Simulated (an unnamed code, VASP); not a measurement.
# Ni in VASP and in the unnamed code

The input INCAR:

```
PREC = Accurate ; ENCUT = 600
EDIFF = 1E-6 ; ISMEAR = 1
SIGMA = 0.1 ; LREAL = False
LASPH = True ; NELM = 200
ALGO = Normal ; ISIF = 2
LWAVE = False ; LCHARG = False
ISPIN = 2 ; MAGMOM = 0.81
LORBIT = 11 ; LMAXMIX = 4
GGA = PE ; NBANDS = 15
GGA_COMPAT = False
```

The input KPOINTS:

```
regular mesh
0
Gamma
  18 18 18
```

Contents of POSCAR:

```
Ni
1.0
    0.0000000000      1.7588703510      1.7588703510
    1.7588703510      0.0000000000      1.7588703510
    1.7588703510      1.7588703510      0.0000000000
Ni
1
Direct
    0.0000000000      0.0000000000      0.0000000000
```

Input for the unnamed code:

```yaml
crystal:
  lattice:
    - [0.0, 1.758870351, 1.758870351]
    - [1.758870351, 0.0, 1.758870351]
    - [1.758870351, 1.758870351, 0.0]
  atoms:
    - { symbol: Ni, position: [0.0, 0.0, 0.0], spin: 0.81 }
kpoints:
  mp_grid: { grid: [18, 18, 18] }
hamiltonian:
  xc: pbe
  pseudopotentials: { kind: paw, source: jth }
scf:
  occupations: { method: cold, width: 0.005 }
  eigensolver: { kind: davidson }
output:
  forces: true
  eigenvalues: true
  stress: true
magnetization:
  spin_polarized: true
```

Alike in both runs: task single point; functional PBE; k mesh 18 × 18 × 18; collinear spin.

```csv
,VASP,unnamed code
version,VASP 6.6.1,unnamed code
potentials or method,"VASP PAW PBE potentials, release 64 (Ni)","scalar-relativistic, plane waves, PAW"
plane-wave cutoff (eV),600,420
occupations,"methfessel-paxton of order 1, width 0.1 eV","cold, width 0.005 eV"
valence electrons in the cell,10,18
```

```tsv
	VASP	unnamed code	unnamed code less VASP
gap on the k mesh at the Fermi level (eV)	none	none	-
pressure (GPa)	-0.2	1.1	+1.30
net moment per atom (μB)	0.62	0.62	+0.009
size of the moment on the site where the two differ most (μB)	0.63	0.66	+0.036
```

Site moments also hang on the region over which each program counts them. A gap of «none» marks a metal or a gap that the smearing closes. VASP's potentials hold 10 valence electrons a cell and the unnamed code's 18, so a difference there can come from the potentials and not from the codes. The unnamed code's warnings: radial quadrature taken, stability check not made.

Time and hardware:

- unnamed code: 29 s of wall time on 2 threads of an Arm Neoverse V1, started by `dft run input.yaml --threads 2 --pin off --max-ram 5120MiB --backend cpu --events-out ev --progress --plain --runs-dir out`.

Each time is that of a single run on a shared host, so it is rough. A time includes anything else that the run computed. The unnamed code was a development build.
